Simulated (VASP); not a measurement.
Set up this calculation in VASP 6.6.1, as the native input.

- Task: single point
- Functional: PBEsol
- Potentials or basis: VASP PAW PBE potentials, release 64 (Sc_sv, Pt, Ti_sv, H)
- Cutoff: 400 eV
- k mesh: 6 × 5 × 3, shifted
- Occupations: fermi-dirac, width 0.1 eV
- Spin: no spin polarisation
- Dipole correction: no
- Further INCAR settings: ALGO = Normal; EDIFF = 1e-06; NBANDS = 37

The structure of Sc2TiH2Pt2 lies in POSCAR:

```
Sc2TiH2Pt2
1.0
   -3.1940210000     -0.0219070000     -0.1268900000
    0.0263650000      3.8476120000     -0.1043930000
   -0.3056610000      0.2089530000     -8.0794010000
Sc Pt Ti H
2 2 1 2
Direct
    0.4374130000      0.8120400000      0.9128460000
    0.4363420000      0.8033700000      0.5502310000
    0.9253340000      0.3104760000      0.7286560000
    0.9381290000      0.3141410000      0.3635370000
    0.8878370000      0.2840880000      0.1324600000
    0.4087340000      0.0351480000      0.1315060000
    0.4073560000      0.5366040000      0.1316930000
```

One way to write it, as run:

INCAR

```
SYSTEM = Sc2TiH2Pt2
PREC = Accurate
ENCUT = 400
EDIFF = 1E-6
ISMEAR = -1
SIGMA = 0.1
LREAL = .False.
LASPH = .True.
NELM = 120
ALGO = Normal
ISIF = 2
LWAVE = .False.
LCHARG = .False.
GGA = PS
NBANDS = 37
GGA_COMPAT = .False.
```

KPOINTS

```
Automatic mesh
0
Gamma
  6 5 3
  0.5 0.5 0
```

Potentials or basis: VASP PAW PBE potentials, release 64 (Sc_sv, Pt, Ti_sv, H).

The run is started by

```sh
$ cat potpaw_PBE.64/Sc_sv/POTCAR potpaw_PBE.64/Pt/POTCAR potpaw_PBE.64/Ti_sv/POTCAR potpaw_PBE.64/H/POTCAR > POTCAR
$ mpirun -np 1 vasp_std > vasp.out
```

Results of the run:

The pressure is 10.1 GPa and the largest force is 12.518 eV/Å. The band gap on the k mesh is zero (bands 28 and 29 overlap by 0.44 eV).

Caveat: atoms lie so close that the PAW spheres overlap strongly, which falsifies energies and pressures; the stress differs along the axes, from -4 to 37 GPa; the PAW data sets were made with another functional, which shifts forces and pressure a little; spin-orbit coupling is left out, which moves the levels of the heavy elements.

Wall time 2.7 min on 1 thread of AMD EPYC (Zen 3), with other jobs on the host, peak memory 0.23 GiB.
